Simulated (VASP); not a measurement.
# NbSe2I (P6/mmm) in VASP: relaxation of cell and atoms with PBE

Aim: the relaxation of cell and atoms of NbSe2I with PBE.

All numbers are computed with VASP 6.6.1; they aren't measurements. Logs are shortened: lines on timing, memory, paths and dates and some standing lists are left out, and cuts for length are marked.

### Step 1. The cell of the first run

It takes space group P6/mmm (No. 191, hexagonal). The conventional cell has a = 5.441 Å, b = 5.441 Å, c = 5.032 Å, α = 90.00°, β = 90.00°, γ = 120.00°. Nb (site symmetry 6/mmm) has 2 I at 2.52 Å within 3.3 Å. Se (site symmetry -6m2) has 3 Se at 3.14 Å and 3 I at 3.14 Å and 6 Nb at 4.02 Å within 4.1 Å. Within 3.3 Å of I (site symmetry 6/mmm) lie 2 Nb at 2.52 Å and 6 Se at 3.14 Å.

The cell was generated, and may not be a known phase.

### Step 2. Relaxation of cell and atoms, PBE

Contents of INCAR:

```
SYSTEM = NbSe2I
  PREC = Accurate
  ENCUT = 500
  EDIFF = 1E-7
  ISMEAR = 0
  SIGMA = 0.15
  LREAL = .FALSE.
  LASPH = .TRUE.
  NELM = 120
  ALGO = Normal
  ISIF = 3
  LWAVE = .FALSE.
  LCHARG = .FALSE.
  GGA = PE
  IBRION = 2
  NSW = 36
  EDIFFG = -0.08
  GGA_COMPAT = .FALSE.
  NELMIN = 4
```

Contents of KPOINTS:

```
regular mesh
0
G
  3 3 3
  0 0 0
```

Contents of POSCAR:

```
NbSe2I
1.0
    5.4412431100      0.0000000000      0.0000000000
   -2.7206215600      4.7122547600      0.0000000000
    0.0000000000      0.0000000000      5.0317080100
Nb Se I
1 2 1
Direct
    0.0000000000      0.0000000000      0.5000000000
    0.3333333300      0.6666666700      0.0000000000
    0.6666666700      0.3333333300      0.0000000000
    0.0000000000      0.0000000000      0.0000000000
```

Potentials or basis: VASP PAW PBE potentials, release 64 (Nb_sv, Se, I).

Run with:

```console
cat potpaw_PBE.64/Nb_sv/POTCAR potpaw_PBE.64/Se/POTCAR potpaw_PBE.64/I/POTCAR > POTCAR
mpirun -np 1 vasp_std > vasp.out
```

OUTCAR:

```text
SYSTEM = NbSe2I
   PREC = Accurate
   ENCUT = 500
   EDIFF = 1E-7
   ISMEAR = 0
   LREAL = .FALSE.
   LASPH = .TRUE.
   NELM = 120
   ISIF = 3
   GGA = PE
   IBRION = 2
   NSW = 36
   EDIFFG = -0.08
   NELMIN = 4

 ion  position               nearest neighbor table
   1  0.000  0.000  0.500-   4 2.52   4 2.52
   2  0.333  0.667  0.000-   4 3.14   4 3.14   4 3.14
   3  0.667  0.333  0.000-   4 3.14   4 3.14   4 3.14
   4  0.000  0.000  0.000-   1 2.52   1 2.52   3 3.14   2 3.14   3 3.14   2 3.14   3 3.14   2 3.14

  LATTYP: Found a hexagonal cell.
 ALAT       =     5.4412431100
 C/A-ratio  =     0.9247350115

  Lattice vectors:

 A1 = (   5.4412431100,   0.0000000000,   0.0000000000)
 A2 = (  -2.7206215600,   4.7122547600,   0.0000000000)
 A3 = (   0.0000000000,   0.0000000000,   5.0317080100)

Analysis of symmetry for initial positions (statically):
=====================================================================
 Subroutine PRICEL returns:
 Original cell was already a primitive cell.

 Routine SETGRP: Setting up the symmetry group for a
 hexagonal supercell.

 Subroutine GETGRP returns: Found 24 space group operations
 (whereof 24 operations were pure point group operations)
 out of a pool of 24 trial point group operations.

The static configuration has the point symmetry D_6h.

Analysis of symmetry for dynamics (positions and initial velocities):
=====================================================================
 Subroutine PRICEL returns:
 Original cell was already a primitive cell.

 Routine SETGRP: Setting up the symmetry group for a
 hexagonal supercell.

 Subroutine GETGRP returns: Found 24 space group operations
 (whereof 24 operations were pure point group operations)
 out of a pool of 24 trial point group operations.

The dynamic configuration has the point symmetry D_6h.

 Subroutine INISYM returns: Found 24 space group operations
 (whereof 24 operations are pure point group operations),
 and found     1 'primitive' translations

----------------------------------------------------------------------------------------

                                     Primitive cell

  volume of cell :     129.0156

  direct lattice vectors                    reciprocal lattice vectors
     5.441243110  0.000000000  0.000000000     0.183781533  0.106106318  0.000000000
[... 60 lines left out ...]
   NGXF,Y,Z  is equivalent  to a cutoff of  24.44, 24.44, 26.43 a.u.
 SYSTEM =  NbSe2I
   PREC   = accura    normal or accurate (medium, high low for compatibility)
   ISTART =      0    job   : 0-new  1-cont  2-samecut
   ICHARG =      2    charge: 1-file 2-atom 10-const
   ISPIN  =      1    spin polarized calculation?
   LNONCOLLINEAR =      F non collinear calculations
   LSORBIT =      F    spin-orbit coupling
   LASPH  =      T    aspherical Exc in radial PAW
   ENCUT  =  500.0 eV  36.75 Ry    6.06 a.u.   9.92  9.92  9.17*2*pi/ulx,y,z
   NELM   =    120;   NELMIN=  4; NELMDL= -5     # of ELM steps
   EDIFF  = 0.1E-06   stopping-criterion for ELM
   LREAL  =      F    real-space projection
   EDIFFG = -.8E-01   stopping-criterion for IOM
   NSW    =     36    number of steps for IOM
   IBRION =      2    ionic relax: 0-MD 1-quasi-New 2-CG
   NFREE  =      1    steps in history (QN), initial steepest desc. (CG)
   ISIF   =      3    stress and relaxation
   ISYM   =      2    0-nonsym 1-usesym 2-fastsym
   POTIM  = 0.5000    time-step for ionic-motion
   TEBEG  =    0.0;   TEEND  =   0.0 temperature during run
   PSTRESS=    0.0 pullay stress
   NELECT =      32.0000    total number of electrons
   NUPDOWN=      -1.0000    fix difference up-down
   EMIN   =  10.00;   EMAX   =-10.00  energy-range for DOS
   EFERMI =   0.00;   METHOD = LEGACY
   ISMEAR =     0;   SIGMA  =   0.15  broadening in eV -4-tet -1-fermi 0-gaus
   EFERMI_NEDOS =   21; number of points for ismear=-14 and -15
   IALGO  =     38    algorithm
   IMIX   =      4    mixing-type and parameters
     AMIX     =   0.40;   BMIX     =  1.00
     AMIX_MAG =   1.60;   BMIX_MAG =  1.00
  volume/ion in A,a.u.               =      32.25       217.66
  Fermi-wavevector in a.u.,A,eV,Ry     =   1.028594  1.943761 14.395044  1.058006
  Thomas-Fermi vector in A             =   2.162599
   LORBIT       =      0    0 simple, 1 ext, 2 COOP (PROOUT), +10 PAW based schemes
   GGA     = PE    functional components
   LHFCALC =     F    Hartree Fock is set to
   AEXX    =    0.0000 exact exchange contribution
   IVDW    =     0    specifies the selected vdW correction
   LEPSILON=     F    determine dielectric tensor
   LRPA    =     F    only Hartree local field effects (RPA)
 conjugate gradient relaxation of ions
 non-spin polarized calculation
 Gauss-broadening in eV      SIGMA  =   0.15
  energy-cutoff  :      500.00
  volume of cell :      129.02
 maximum number of plane-waves:      3294
 NGX is ok and might be reduce to    40

--------------------------------------- Ionic step        1  -------------------------------------------

 number of electron      32.0000001 magnetization

 Free energy of the ion-electron system (eV)
  ---------------------------------------------------
  ext. energy  EPLUGINS =         0.00000000
  ---------------------------------------------------
  free energy    TOTEN  =       -12.44042193 eV

  energy without entropy =      -12.32789202  energy(sigma->0) =      -12.38415697

------------------------ aborting loop because EDIFF is reached ----------------------------------------

  FORCE on cell =-STRESS in cart. coord.  units (eV):
  Direction    XX          YY          ZZ          XY          YZ          ZX
  --------------------------------------------------------------------------------------
  -------------------------------------------------------------------------------------
  Total        0.1802158      0.1802158      2.8676027     -0.0000000      0.0000000      0.0000000
  in kB        2.2380054      2.2380054     35.6112514     -0.0000000      0.0000000      0.0000000
  external PRESSURE =      13.3624207 kB  Pullay stress =       0.0000000 kB
[... 63 lines left out ...]
--------------------------------------- Ionic step        3  -------------------------------------------

 number of electron      32.0000001 magnetization

 Free energy of the ion-electron system (eV)
  ---------------------------------------------------
  ext. energy  EPLUGINS =         0.00000000
  ---------------------------------------------------
  free energy    TOTEN  =       -12.46389776 eV

  energy without entropy =      -12.34267808  energy(sigma->0) =      -12.40328792

 E-fermi :   3.8379     XC(G=0):  -8.6286

 val. band max:        3.8026397444   @ k =   0.3333   0.0000   0.3333
 cond. band min:       3.8531745504   @ k =   0.3333   0.0000   0.0000
 fundamental gap:      0.0505348060
 Fermi energy:         3.8378723006

 k-point     1 :       0.0000    0.0000    0.0000
  band No.  band energies     occupation
      1     -51.8798      2.00000
      2     -28.0204      2.00000
      3     -28.0204      2.00000
      4     -28.0062      2.00000
      5     -11.4972      2.00000
      6      -8.4144      2.00000
[... 158 lines left out ...]
  FREE ENERGIE OF THE ION-ELECTRON SYSTEM (eV)
  ---------------------------------------------------
  free  energy   TOTEN  =       -12.4638977569 eV

  energy  without entropy=      -12.3426780777  energy(sigma->0) =      -12.40328792

 reached required accuracy - stopping structural energy minimisation
```

OSZICAR:

```text
N       E                     dE             d eps       ncg     rms          rms(c)
DAV:   1     0.243590986476E+03    0.24359E+03   -0.14444E+04   240   0.135E+03
DAV:   2     0.669739609744E+01   -0.23689E+03   -0.23022E+03   344   0.364E+02
DAV:   3    -0.134782498106E+02   -0.20176E+02   -0.19751E+02   392   0.874E+01
[... 38 lines left out ...]
DAV:   8    -0.124638987371E+02    0.16955E-05   -0.94184E-05   432   0.527E-02    0.107E-02
DAV:   9    -0.124638979167E+02    0.82037E-06   -0.74948E-06   356   0.170E-02    0.415E-03
DAV:  10    -0.124638976328E+02    0.28386E-06   -0.94495E-07   364   0.663E-03    0.303E-03
DAV:  11    -0.124638977598E+02   -0.12691E-06   -0.17359E-07   196   0.352E-03    0.104E-03
DAV:  12    -0.124638977569E+02    0.28581E-08   -0.33042E-08   156   0.163E-03
   3 F= -.12463898E+02 E0= -.12403288E+02  d E =-.234758E-01
```

CONTCAR:

```text
NbSe2I
   1.00000000000000
     5.4470432692186526   -0.0000000000061544    0.0000000000000000
    -2.7235216396199857    4.7172778452278612    0.0000000000000000
     0.0000000000000000    0.0000000000000000    5.1170540381927800
  Nb              Se              I
     1     2     1
Direct
     0.0000000000000000    1.0000000000000000    0.5000000000000000
     0.3333333300000021    0.6666666699999979    0.0000000000000000
     0.6666666699999979    0.3333333300000021    0.0000000000000000
     0.0000000000000000    1.0000000000000000    0.0000000000000000

  0.00000000E+00  0.00000000E+00  0.00000000E+00
  0.00000000E+00  0.00000000E+00  0.00000000E+00
  0.00000000E+00  0.00000000E+00  0.00000000E+00
  0.00000000E+00  0.00000000E+00  0.00000000E+00
```

It took 75 s on 1 thread of Intel Xeon 8481C, shared host; peak memory 0.25 GiB.

Results:

```yaml
Free_energy: -12.4639 eV
Relaxed_volume: 32.87 Å³/atom
Relaxed_cell: a = 5.447 Å, b = 5.447 Å, c = 5.117 Å, α = 90.00°, β = 90.00°, γ = 120.00°
Space_group_after_relaxing_to_0.1_Å: P6/mmm (No. 191)
Energy_gained_by_relaxing: 5.9 meV/atom
Ionic_steps: 3
Pressure_after_relaxing: 0.0 GPa
Band_gap_on_the_k_mesh: zero (bands 16 and 17 overlap by 0.54 eV)
```

The path:
| step | energy change (eV) | largest force (eV/Å) | pressure (GPa) | volume (Å³) |
| --- | --- | --- | --- | --- |
| 1 | 0.0000 | 0.0000 | 1.34 | 129.02 |
| 2 | -0.0007 | 0.0000 | -1.13 | 134.06 |
| 3 | -0.0235 | 0.0000 | 0.01 | 131.48 |

Final structure:
```yaml
crystal:
  lattice:
    - [5.44704, 0.00000, 0.00000]
    - [-2.72352, 4.71728, 0.00000]
    - [0.00000, 0.00000, 5.11705]
  atoms:
    - { symbol: Nb, position: [0.00000, 0.00000, 0.50000] }
    - { symbol: Se, position: [0.33333, 0.66667, 0.00000] }
    - { symbol: Se, position: [0.66667, 0.33333, 0.00000] }
    - { symbol: I, position: [0.00000, 0.00000, 0.00000] }
```

Levels at points of the mesh, in eV from the Fermi level:
| k point | band 14 | band 15 | band 16 | band 17 | band 18 | band 19 |
| --- | --- | --- | --- | --- | --- | --- |
| (0.00, 0.00, 0.00) | -0.76 | -0.76 | -0.59 | -0.35 | 0.17 | 0.17 |

Caveat: the k points lie up to 0.44 Å⁻¹ apart in the final cell, too coarse for converged energies and pressures of a metal; spin-orbit coupling is left out, which moves the levels of the heavy elements.

The gap in the log of VASP goes by the Fermi energy; the results here count the filled bands.